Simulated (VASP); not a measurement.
A run of VASP 6.6.1 is set up as follows.

Contents of INCAR:

```
ALGO = Normal ; EDIFF = 1E-7
ENCUT = 520 ; GGA = PE
ISIF = 2 ; ISMEAR = 0
LASPH = True ; LCHARG = False
LREAL = False ; LWAVE = False
NBANDS = 34 ; NELM = 60
PREC = Accurate ; SIGMA = 0.2
```

Contents of KPOINTS:

```
k-points
0
Gamma
  3 3 3
```

File POSCAR:

```
ZnTe3P2Pt
1.0
    5.6383539777      0.0000000000      0.0000000000
    0.0000000000      5.6383539777      0.0000000000
    0.0000000000      0.0000000000      5.4973093393
Zn Te P Pt
1 3 2 1
Direct
    0.0000000000      0.0000000000      0.5000000000
    0.0000000000      0.5000000000      0.0000000000
    0.5000000000      0.0000000000      0.0000000000
    0.0000000000      0.0000000000      0.0000000000
    0.0000000000      0.5000000000      0.5000000000
    0.5000000000      0.0000000000      0.5000000000
    0.5000000000      0.5000000000      0.0000000000
```

Potentials or basis: VASP PAW PBE potentials, release 64 (Zn, Te, P, Pt).

Run with:

```console
$ cat potpaw_PBE.64/Zn/POTCAR potpaw_PBE.64/Te/POTCAR potpaw_PBE.64/P/POTCAR potpaw_PBE.64/Pt/POTCAR > POTCAR
$ mpirun -np 1 vasp_std > vasp.out
```

(1) Estimate the band gap on the k mesh.

(2) What does it give for the pressure?

## Answers

(1) zero (bands 25 and 26 overlap by 0.61 eV).

(2) 0.1 GPa.

Caveat: the k points lie up to 0.38 Å⁻¹ apart, too coarse for converged energies and pressures of a metal; spin-orbit coupling is left out, which moves the levels of the heavy elements.

Cost: the PBE single point behind this (7 atoms in its input) took 46 s on one MPI rank of Intel Xeon Platinum 8259CL (Skylake/Cascade Lake). The host was shared with other jobs, which can slow a run.
